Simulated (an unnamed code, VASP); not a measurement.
# Two plane-wave programs on MgS

The input INCAR:

```
PREC     = Accurate       # precision mode
ENCUT    = 600            # plane-wave cutoff, eV
EDIFF    = 1E-6           # SCF threshold, eV
ISMEAR   = 0              # smearing method
SIGMA    = 0.05           # smearing width, eV
LREAL    = F              # projectors in reciprocal space
LASPH    = T              # aspherical terms in the spheres
NELM     = 120            # most SCF steps
ALGO     = Normal         # electronic algorithm
ISIF     = 2              # what is computed and relaxed
LWAVE    = F              # write WAVECAR
LCHARG   = F              # write CHGCAR
GGA      = PE             # functional
NBANDS   = 11             # bands
GGA_COMPAT= F
```

The input KPOINTS:

```
Automatic mesh
0
Gamma
  8 8 8
```

POSCAR

```
MgS
1.0
    0.0000000000      2.4715675000      2.4715675000
    2.4715675000      0.0000000000      2.4715675000
    2.4715675000      2.4715675000      0.0000000000
Mg S
1 1
Direct
    0.0000000000      0.0000000000      0.0000000000
    0.5000000000      0.5000000000      0.5000000000
```

Input for the unnamed code:

```yaml
crystal:
  lattice:
    - [0.0, 2.4715675, 2.4715675]
    - [2.4715675, 0.0, 2.4715675]
    - [2.4715675, 2.4715675, 0.0]
  atoms:
    - { symbol: Mg, position: [0.0, 0.0, 0.0] }
    - { symbol: S, position: [0.5, 0.5, 0.5] }
basis:
  ecutwfc: 420
kpoints:
  mp_grid: { grid: [8, 8, 8] }
hamiltonian:
  xc: pbe
scf:
  occupations: { method: gaussian, width: 0.05 }
output:
  forces: true
  stress: true
  eigenvalues: true
```

Change from the starting cell: strain -0.050 along x and y, -0.050 along z, atoms carried along.

Alike in both runs: task single point; functional PBE; k mesh 8 × 8 × 8; occupations gaussian, width 0.05 eV; no spin polarisation.

|  | VASP | unnamed code |
| --- | --- | --- |
| version | VASP 6.6.1 | unnamed code |
| potentials or method | VASP PAW PBE potentials, release 64 (Mg, S) | scalar-relativistic, plane waves, PAW |
| plane-wave cutoff (eV) | 600 | 420 |
| valence electrons in the cell | 8 | 16 |

```tsv
	VASP	unnamed code	unnamed code less VASP
gap on the k mesh at the Fermi level (eV)	3.09	3.10	+0.004
least direct gap on the mesh (eV)	5.05	5.06	+0.005
pressure (GPa)	17.3	17.6	+0.30
```

With one functional, cell and mesh, what is left measures potentials, basis and numerics. VASP's potentials hold 8 valence electrons a cell and the unnamed code's 16, so a difference there can come from the potentials and not from the codes.

Time and hardware:

- unnamed code: 0.76 s of wall time on 1 thread of a virtual AMD Turin (Zen 5), started by `dft run input.yaml --threads 1 --pin off --max-ram 2560MiB --backend cpu --events-out ev --progress --plain --runs-dir out`.

Each time is that of a single run on a host shared with other jobs, which can slow it. A run may also have computed things that aren't shown. The unnamed code was a development build.
